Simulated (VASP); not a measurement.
# SnTe (Fm-3m) in VASP: notebook

Aim: see how the results for SnTe move with the level of theory and the settings. Levels: HSE06, PBE0. Tasks: single point.

Program: VASP 6.6.1. These are calculated values, not measurements. Logs are shortened: lines on timing, memory, paths and dates and some standing lists are left out, and cuts for length are marked.

### 1 The cell of the first run

The structure is cubic, space group Fm-3m (No. 225). The conventional cell has a = 6.302 Å, b = 6.302 Å, c = 6.302 Å, α = 90.00°, β = 90.00°, γ = 90.00°. Te (site symmetry m-3m) has 6 Sn at 3.15 Å within 4.1 Å. Within 4.1 Å of Sn (site symmetry m-3m) lie 6 Te at 3.15 Å.

### 2 Single point, HSE06

File POSCAR:

```
SnTe
1.0
    0.0000000000      3.1508500000      3.1508500000
    3.1508500000      0.0000000000      3.1508500000
    3.1508500000      3.1508500000      0.0000000000
Te Sn
1 1
Direct
    0.5000000000      0.5000000000      0.5000000000
    0.0000000000      0.0000000000      0.0000000000
```

File INCAR.step1:

```
SYSTEM = SnTe
PREC = Accurate ; ENCUT = 520
EDIFF = 1E-5 ; ISMEAR = -1
SIGMA = 0.05 ; LREAL = .False.
LASPH = .True. ; NELM = 80
ALGO = Normal ; ISIF = 2
LWAVE = .True. ; LCHARG = .False.
GGA = PE ; NBANDS = 17
KPAR = 2
```

File INCAR.step2:

```
SYSTEM = SnTe
PREC = Accurate ; ENCUT = 520
EDIFF = 1E-6 ; ISMEAR = -1
SIGMA = 0.05 ; LREAL = .False.
LASPH = .True. ; NELM = 80
ALGO = Normal ; ISIF = 2
LWAVE = .False. ; LCHARG = .False.
GGA = PE ; LHFCALC = .True.
HFSCREEN = 0.2079 ; PRECFOCK = Normal
ISTART = 1 ; NBANDS = 17
KPAR = 2
```

File KPOINTS:

```
regular mesh
0
Gamma
  6 6 6
  0 0 0
```

Potentials or basis: VASP PAW PBE potentials, release 64 (Te, Sn_d).

Command:

```sh
$ cat potpaw_PBE.64/Te/POTCAR potpaw_PBE.64/Sn_d/POTCAR > POTCAR
$ cp INCAR.step1 INCAR
$ mpirun -np 2 vasp_std > vasp.out
$ cp INCAR.step2 INCAR
$ mpirun -np 2 vasp_std > vasp.out
```

OUTCAR:

```text
SYSTEM = SnTe
   PREC = Accurate
   ENCUT = 520
   EDIFF = 1E-6
   ISMEAR = -1
   LREAL = .False.
   LASPH = .True.
   NELM = 80
   ISIF = 2
   GGA = PE
   LHFCALC = .True.
   HFSCREEN = 0.2079
   PRECFOCK = Normal
   ISTART = 1

 ion  position               nearest neighbor table
   1  0.500  0.500  0.500-   2 3.15   2 3.15   2 3.15   2 3.15   2 3.15   2 3.15
   2  0.000  0.000  0.000-   1 3.15   1 3.15   1 3.15   1 3.15   1 3.15   1 3.15

  LATTYP: Found a face centered cubic cell.
 ALAT       =     6.3017000000

  Lattice vectors:

 A1 = (   0.0000000000,   3.1508500000,   3.1508500000)
 A2 = (   3.1508500000,   0.0000000000,   3.1508500000)
 A3 = (   3.1508500000,   3.1508500000,   0.0000000000)

Analysis of symmetry for initial positions (statically):
=====================================================================
 Subroutine PRICEL returns:
 Original cell was already a primitive cell.

 Routine SETGRP: Setting up the symmetry group for a
 face centered cubic supercell.

 Subroutine GETGRP returns: Found 48 space group operations
 (whereof 48 operations were pure point group operations)
 out of a pool of 48 trial point group operations.

The static configuration has the point symmetry O_h .

Analysis of symmetry for dynamics (positions and initial velocities):
=====================================================================
 Subroutine PRICEL returns:
 Original cell was already a primitive cell.

 Routine SETGRP: Setting up the symmetry group for a
 face centered cubic supercell.

 Subroutine GETGRP returns: Found 48 space group operations
 (whereof 48 operations were pure point group operations)
 out of a pool of 48 trial point group operations.

The dynamic configuration has the point symmetry O_h .

 Subroutine INISYM returns: Found 48 space group operations
 (whereof 48 operations are pure point group operations),
 and found     1 'primitive' translations

----------------------------------------------------------------------------------------

                                     Primitive cell

  volume of cell :      62.5624

  direct lattice vectors                    reciprocal lattice vectors
     0.000000000  3.150850000  3.150850000    -0.158687338  0.158687338  0.158687338
     3.150850000  0.000000000  3.150850000     0.158687338 -0.158687338  0.158687338
     3.150850000  3.150850000  0.000000000     0.158687338  0.158687338 -0.158687338

  length of vectors
     4.455974803  4.455974803  4.455974803     0.274854533  0.274854533  0.274854533

  position of ions in fractional coordinates (direct lattice)
     0.500000000  0.500000000  0.500000000
     0.000000000  0.000000000  0.000000000

  ion indices of the primitive-cell ions
   primitive index   ion index
                 1           1
                 2           2

----------------------------------------------------------------------------------------

 KPOINTS: regular mesh

Automatic generation of k-mesh.
 Grid dimensions read from file:
 generate k-points for:    6    6    6

 Generating k-lattice:

  Cartesian coordinates                     Fractional coordinates (reciprocal lattice)
    -0.026447890  0.026447890  0.026447890     0.166666667  0.000000000  0.000000000
     0.026447890 -0.026447890  0.026447890     0.000000000  0.166666667  0.000000000
     0.026447890  0.026447890 -0.026447890     0.000000000  0.000000000  0.166666667

  Length of vectors
     0.045809089  0.045809089  0.045809089

  Shift w.r.t. Gamma in fractional coordinates (k-lattice)
     0.000000000  0.000000000  0.000000000

 Subroutine IBZKPT returns following result:
 ===========================================

 Found     16 irreducible k-points:

 Following reciprocal coordinates:
            Coordinates               Weight
  0.000000  0.000000  0.000000      1.000000
  0.166667  0.000000  0.000000      8.000000
  0.333333  0.000000  0.000000      8.000000
  0.500000  0.000000  0.000000      4.000000
  0.166667  0.166667  0.000000      6.000000
  0.333333  0.166667  0.000000     24.000000
[... 8 lines left out ...]
 -0.333333  0.333333  0.166667     24.000000
 -0.333333  0.500000  0.166667     12.000000
   k-points           NKPTS =     16   k-points in BZ     NKDIM =    216   number of bands    NBANDS=     17
   number of dos      NEDOS =    301   number of ions     NIONS =      2
   total plane-waves  NPLWV =  46656
   dimension x,y,z NGX =    36 NGY =   36 NGZ =   36
   dimension x,y,z NGXF=    72 NGYF=   72 NGZF=   72
   ions per type =               1   1
   NGX,Y,Z   is equivalent  to a cutoff of  13.43, 13.43, 13.43 a.u.
   NGXF,Y,Z  is equivalent  to a cutoff of  26.86, 26.86, 26.86 a.u.
 SYSTEM =  SnTe
   PREC   = accura    normal or accurate (medium, high low for compatibility)
   ISTART =      1    job   : 0-new  1-cont  2-samecut
   ICHARG =      0    charge: 1-file 2-atom 10-const
   ISPIN  =      1    spin polarized calculation?
[... 34 lines left out ...]
   NKREDX  =     1    reduce k-point grid by
   NKREDY  =     1    reduce k-point grid by
   NKREDZ  =     1    reduce k-point grid by
   AEXX    =    0.2500 exact exchange contribution
   HFSCREEN=    0.2079 screening length (either q_TF or 0.3 A-1)
   HFSCREENC=   0.2079 screening length for correlation (either q_TF or 0.3 A-1)
   ENCUTFOCK=  -1.0 apply spherical cutoff to Coloumb kernel
   IVDW    =     0    specifies the selected vdW correction
   LEPSILON=     F    determine dielectric tensor
   LRPA    =     F    only Hartree local field effects (RPA)
 non-spin polarized calculation
  energy-cutoff  :      520.00
  volume of cell :       62.56
 maximum number of plane-waves:      1700
 NGX is ok and might be reduce to    36

 number of electron      19.9999998 magnetization

 Free energy of the ion-electron system (eV)
  ---------------------------------------------------
  ext. energy  EPLUGINS =         0.00000000
  ---------------------------------------------------
  free energy    TOTEN  =        -9.02670273 eV

  energy without entropy =       -9.02427206  energy(sigma->0) =       -9.02548739

 E-fermi :   6.9997     XC(G=0):  -7.9197

 val. band max:        6.9708922852   @ k =   0.5000   0.0000   0.0000
 cond. band min:       7.0287298893   @ k =   0.5000   0.0000   0.0000
 fundamental gap:      0.0578376041
 Fermi energy:         6.9997356703

 k-point     1 :       0.0000    0.0000    0.0000
  band No.  band energies     occupation
      1     -17.4524      2.00000
      2     -17.4524      2.00000
      3     -17.4401      2.00000
      4     -17.4401      2.00000
      5     -17.4401      2.00000
      6      -7.4036      2.00000
[... 9 lines left out ...]
     16      12.0108      0.00000
     17      14.1709      0.00000

 k-point     2 :       0.1667    0.0000    0.0000
  band No.  band energies     occupation
      1     -17.4538      2.00000
      2     -17.4538      2.00000
      3     -17.4398      2.00000
      4     -17.4387      2.00000
      5     -17.4387      2.00000
      6      -7.1443      2.00000
[... 9 lines left out ...]
     16      12.6131      0.00000
     17      15.9302      0.00000

 k-point     3 :       0.3333    0.0000    0.0000
  band No.  band energies     occupation
      1     -17.4570      2.00000
      2     -17.4570      2.00000
      3     -17.4391      2.00000
      4     -17.4353      2.00000
      5     -17.4353      2.00000
      6      -6.4642      2.00000
[... 9 lines left out ...]
     16      14.2390      0.00000
     17      18.3389      0.00000

 k-point     4 :       0.5000    0.0000    0.0000
  band No.  band energies     occupation
      1     -17.4587      2.00000
      2     -17.4587      2.00000
      3     -17.4388      2.00000
      4     -17.4335      2.00000
      5     -17.4335      2.00000
      6      -5.9506      2.00000
[... 9 lines left out ...]
     16      16.3695      0.00000
     17      16.3695      0.00000
[... 183 lines left out ...]
      1     -17.4636      2.00000
      2     -17.4531      2.00000
      3     -17.4399      2.00000
      4     -17.4339      2.00000
      5     -17.4323      2.00000
      6      -5.9797      2.00000
[... 9 lines left out ...]
     16      15.8672      0.00000
     17      16.5376      0.00000

 k-point    15 :      -0.3333    0.3333    0.1667
  band No.  band energies     occupation
      1     -17.4639      2.00000
      2     -17.4547      2.00000
      3     -17.4370      2.00000
      4     -17.4361      2.00000
      5     -17.4308      2.00000
      6      -5.6263      2.00000
[... 9 lines left out ...]
     16      17.4490      0.00000
     17      17.5579      0.00000

 k-point    16 :      -0.3333    0.5000    0.1667
  band No.  band energies     occupation
      1     -17.4676      2.00000
      2     -17.4516      2.00000
      3     -17.4405      2.00000
      4     -17.4331      2.00000
      5     -17.4293      2.00000
      6      -5.5292      2.00000
[... 9 lines left out ...]
     16      17.6107      0.00000
     17      18.8676      0.00000

------------------------ aborting loop because EDIFF is reached ----------------------------------------

  FORCE on cell =-STRESS in cart. coord.  units (eV):
  Direction    XX          YY          ZZ          XY          YZ          ZX
  --------------------------------------------------------------------------------------
  -------------------------------------------------------------------------------------
  Total        0.4178992      0.4178992      0.4178992      0.0000000      0.0000000     -0.0000000
  in kB       10.7020997     10.7020997     10.7020997      0.0000000      0.0000000     -0.0000000
  external PRESSURE =      10.7020997 kB  Pullay stress =       0.0000000 kB

 VOLUME and BASIS-vectors are now :
 -----------------------------------------------------------------------------
  energy-cutoff  :      520.00
  volume of cell :       62.56
      direct lattice vectors                 reciprocal lattice vectors
     0.000000000  3.150850000  3.150850000    -0.158687338  0.158687338  0.158687338
     3.150850000  0.000000000  3.150850000     0.158687338 -0.158687338  0.158687338
     3.150850000  3.150850000  0.000000000     0.158687338  0.158687338 -0.158687338

 POSITION                                       TOTAL-FORCE (eV/Angst)
 -----------------------------------------------------------------------------------
      3.15085      3.15085      3.15085         0.000000      0.000000     -0.000000
      0.00000      0.00000      0.00000         0.000000      0.000000      0.000000
 -----------------------------------------------------------------------------------
    total drift:                                0.000000      0.000000      0.000000

  FREE ENERGIE OF THE ION-ELECTRON SYSTEM (eV)
  ---------------------------------------------------
  free  energy   TOTEN  =        -9.0267027284 eV

  energy  without entropy=       -9.0242720595  energy(sigma->0) =       -9.02548739
```

Run time: 32 min. Hardware: 2 MPI ranks of Intel Xeon Platinum 8488C (Sapphire Rapids), shared host; peak memory 0.32 GiB.

What came out:

| Property | Result |
| --- | --- |
| Free energy | -9.0267 eV |
| Pressure | 1.1 GPa |
| Band gap on the k mesh | 0.06 eV |

Caveat: the PAW data sets were made with another functional, which shifts forces and pressure a little; spin-orbit coupling is left out, which moves the levels of the heavy elements.

### 3 Single point, PBE0

POSCAR is that of step 2.

File INCAR.step1:

```
SYSTEM = SnTe
PREC = Accurate
ENCUT = 520
EDIFF = 1E-5
ISMEAR = -1
SIGMA = 0.05
LREAL = .FALSE.
LASPH = .TRUE.
NELM = 100
ALGO = Normal
ISIF = 2
LWAVE = .TRUE.
GGA = PE
NBANDS = 17
KPAR = 2
```

File INCAR.step2:

```
SYSTEM = SnTe
PREC = Accurate
ENCUT = 520
EDIFF = 1E-6
ISMEAR = -1
SIGMA = 0.05
LREAL = .FALSE.
LASPH = .TRUE.
NELM = 100
ALGO = Normal
ISIF = 2
LWAVE = .FALSE.
LCHARG = .TRUE.
GGA = PE
LHFCALC = .TRUE.
AEXX = 0.25
PRECFOCK = Normal
LVHAR = .TRUE.
ISTART = 1
NBANDS = 17
KPAR = 2
```

File KPOINTS:

```
Automatic mesh
0
G
  6 6 6
  0 0 0
```

Potentials or basis: VASP PAW PBE potentials, release 64 (Te, Sn_d).

Command:

```sh
$ cat potpaw_PBE.64/Te/POTCAR potpaw_PBE.64/Sn_d/POTCAR > POTCAR
$ cp INCAR.step1 INCAR
$ mpirun -np 2 vasp_std > vasp.out
$ cp INCAR.step2 INCAR
$ mpirun -np 2 vasp_std > vasp.out
```

Run time: 52 min. Hardware: 2 MPI ranks of Intel Xeon Platinum 8488C (Sapphire Rapids), shared host; peak memory 0.23 GiB.

The run converged. Its results:

| Item | Value |
| --- | --- |
| Free energy | -10.0015 eV |
| Pressure | 1.3 GPa |
| Band gap on the k mesh | 0.60 eV |

Levels at points of the mesh, in eV from the valence-band top:
| k point | band 7 | band 8 | band 9 | band 10 | band 11 | band 12 | band 13 | band 14 |
| --- | --- | --- | --- | --- | --- | --- | --- | --- |
| (0.00, 0.00, 0.00) | -5.32 | -2.76 | -2.76 | -2.76 | 4.41 | 4.41 | 4.41 | 5.66 |
| (0.50, 0.00, 0.00) | -9.65 | -2.37 | -2.37 | 0.00 | 0.60 | 0.97 | 0.97 | 8.93 |
| (0.50, 0.50, 0.00) | -7.44 | -6.65 | -4.56 | -4.56 | 2.88 | 6.15 | 6.15 | 7.74 |

Caveat: the PAW data sets were made with another functional, which shifts forces and pressure a little; spin-orbit coupling is left out, which moves the levels of the heavy elements.

### 4 Single point, HSE06

This run uses another cell than the first one, of 29.40 Å³/atom.

File POSCAR:

```
SnTe
1.0
    0.0000000000      3.0865288906      3.0865288906
    3.0865288906      0.0000000000      3.0865288906
    3.0865288906      3.0865288906      0.0000000000
Te Sn
1 1
Direct
    0.5000000000      0.5000000000      0.5000000000
    0.0000000000      0.0000000000      0.0000000000
```

File INCAR.step1:

```
SYSTEM = SnTe
PREC     = Accurate       ! precision mode
ENCUT    = 520            ! plane-wave cutoff, eV
EDIFF    = 1E-5           ! SCF threshold, eV
ISMEAR   = -1             ! smearing method
SIGMA    = 0.05           ! smearing width, eV
LREAL    = .False.        ! projectors in reciprocal space
LASPH    = .True.         ! aspherical terms in the spheres
NELM     = 60             ! most SCF steps
ALGO     = Normal         ! electronic algorithm
ISIF     = 2              ! what is computed and relaxed
LWAVE    = .True.         ! write WAVECAR
LCHARG   = .False.        ! write CHGCAR
NBANDS   = 17             ! bands
GGA      = PE             ! functional
```

File INCAR.step2:

```
SYSTEM = SnTe
PREC     = Accurate       ! precision mode
ENCUT    = 520            ! plane-wave cutoff, eV
EDIFF    = 1E-7           ! SCF threshold, eV
ISMEAR   = -1             ! smearing method
SIGMA    = 0.05           ! smearing width, eV
LREAL    = .False.        ! projectors in reciprocal space
LASPH    = .True.         ! aspherical terms in the spheres
NELM     = 60             ! most SCF steps
ALGO     = Normal         ! electronic algorithm
ISIF     = 2              ! what is computed and relaxed
LWAVE    = .False.        ! write WAVECAR
LCHARG   = .False.        ! write CHGCAR
GGA      = PE             ! functional
LHFCALC  = .True.         ! exact exchange
HFSCREEN = 0.2079         ! screening, 1/A
PRECFOCK = Normal       
NBANDS   = 17             ! bands
ISTART   = 1
```

File KPOINTS:

```
regular mesh
0
Gamma
  4 4 4
  0 0 0
```

Command:

```sh
$ cat potpaw_PBE.64/Te/POTCAR potpaw_PBE.64/Sn_d/POTCAR > POTCAR
$ cp INCAR.step1 INCAR
$ mpirun -np 1 vasp_std > vasp.out
$ cp INCAR.step2 INCAR
$ mpirun -np 1 vasp_std > vasp.out
```

It took 33 min on 1 thread of Intel Xeon Platinum 8488C (Sapphire Rapids), shared host; peak memory 0.3 GiB.

The run converged. Its results:

```yaml
Free_energy: -8.9766 eV
Pressure: 3.5 GPa
Band_gap_on_the_k_mesh: 0.30 eV
```

Levels at points of the mesh, in eV from the valence-band top:
```
           k point  band 6  band 7  band 8  band 9  band 10  band 11  band 12  band 13  band 14  band 15
(0.00, 0.00, 0.00)  -14.84   -4.85   -2.78   -2.78    -2.78     3.98     3.98     3.98     4.99     4.99
(0.50, 0.00, 0.00)  -13.22   -9.80   -2.41   -2.41     0.00     0.30     0.38     0.38     8.53     9.55
(0.50, 0.50, 0.00)  -12.80   -7.24   -6.92   -4.70    -4.70     2.09     5.88     5.88     7.63     9.77
```

Caveat: the k points lie up to 0.44 Å⁻¹ apart; the PAW data sets were made with another functional, which shifts forces and pressure a little; spin-orbit coupling is left out, which moves the levels of the heavy elements.

### 5 Single point, HSE06

This run uses another cell than the first one, of 30.03 Å³/atom.

File POSCAR:

```
SnTe
1.0
    0.0000000000      3.1082657258      3.1082657258
    3.1082657258      0.0000000000      3.1082657258
    3.1082657258      3.1082657258      0.0000000000
Te Sn
1 1
Direct
    0.5000000000      0.5000000000      0.5000000000
    0.0000000000      0.0000000000      0.0000000000
```

File INCAR.step1:

```
  ALGO = Normal
  EDIFF = 1E-5
  ENCUT = 520
  GGA = PE
  ISIF = 2
  ISMEAR = -1
  LASPH = T
  LCHARG = F
  LREAL = F
  LWAVE = T
  NBANDS = 17
  NELM = 60
  PREC = Accurate
  SIGMA = 0.05
```

File INCAR.step2:

```
  ALGO = Normal
  EDIFF = 1E-6
  ENCUT = 520
  GGA = PE
  HFSCREEN = 0.2079
  ISIF = 2
  ISMEAR = -1
  ISTART = 1
  LASPH = T
  LCHARG = F
  LHFCALC = T
  LREAL = F
  LWAVE = F
  NBANDS = 17
  NELM = 60
  PREC = Accurate
  PRECFOCK = Normal
  SIGMA = 0.05
```

File KPOINTS:

```
k-points
0
Gamma
  4 4 4
```

Command:

```sh
$ cat potpaw_PBE.64/Te/POTCAR potpaw_PBE.64/Sn_d/POTCAR > POTCAR
$ cp INCAR.step1 INCAR
$ mpirun -np 1 vasp_std > vasp.out
$ cp INCAR.step2 INCAR
$ mpirun -np 1 vasp_std > vasp.out
```

Run time: 19 min. Hardware: 1 thread of Intel Xeon Platinum 8488C (Sapphire Rapids), shared host; peak memory 0.32 GiB.

It converged, with:

```
Free energy            : -8.9993 eV
Pressure               : 2.3 GPa
Band gap on the k mesh : 0.21 eV
```

Levels at points of the mesh, in eV from the valence-band top:
| k point | band 7 | band 8 | band 9 | band 10 | band 11 | band 12 | band 13 | band 14 |
| --- | --- | --- | --- | --- | --- | --- | --- | --- |
| (0.00, 0.00, 0.00) | -4.97 | -2.74 | -2.74 | -2.74 | 3.91 | 3.91 | 3.91 | 5.01 |
| (0.50, 0.00, 0.00) | -9.68 | -2.38 | -2.38 | 0.00 | 0.21 | 0.40 | 0.40 | 8.44 |
| (0.50, 0.50, 0.00) | -7.25 | -6.77 | -4.61 | -4.61 | 2.16 | 5.74 | 5.74 | 7.43 |

Caveat: the k points lie up to 0.44 Å⁻¹ apart; the PAW data sets were made with another functional, which shifts forces and pressure a little; spin-orbit coupling is left out, which moves the levels of the heavy elements. A k mesh can miss the band edges.

### 6 Summary

```tsv
level	cell	k mesh	screening parameter	gap on the mesh (eV)	pressure (GPa)
HSE06	a = 4.456 Å, angles 60.0°, 2 atoms	6 × 6 × 6	0.2079 1/Å	0.06	1.1
PBE0	a = 4.456 Å, angles 60.0°, 2 atoms	6 × 6 × 6	-	0.60	1.3
HSE06	a = 4.365 Å, angles 60.0°, 2 atoms	4 × 4 × 4	0.2079 1/Å	0.30	3.5
HSE06	a = 4.396 Å, angles 60.0°, 2 atoms	4 × 4 × 4	0.2079 1/Å	0.21	2.3
```

Alike in all rows: task single point; potentials or basis VASP PAW PBE potentials, release 64 (Te, Sn_d); no spin polarisation; cutoff (eV) 520; smearing fermi-dirac 0.05 eV.

Caveats: some runs use coarse meshes; the PAW data sets were made with another functional, which shifts forces and pressure a little; spin-orbit coupling is left out, which moves the levels of the heavy elements.

Total energies depend on the potentials used, so only differences within one code and one set of settings carry meaning.
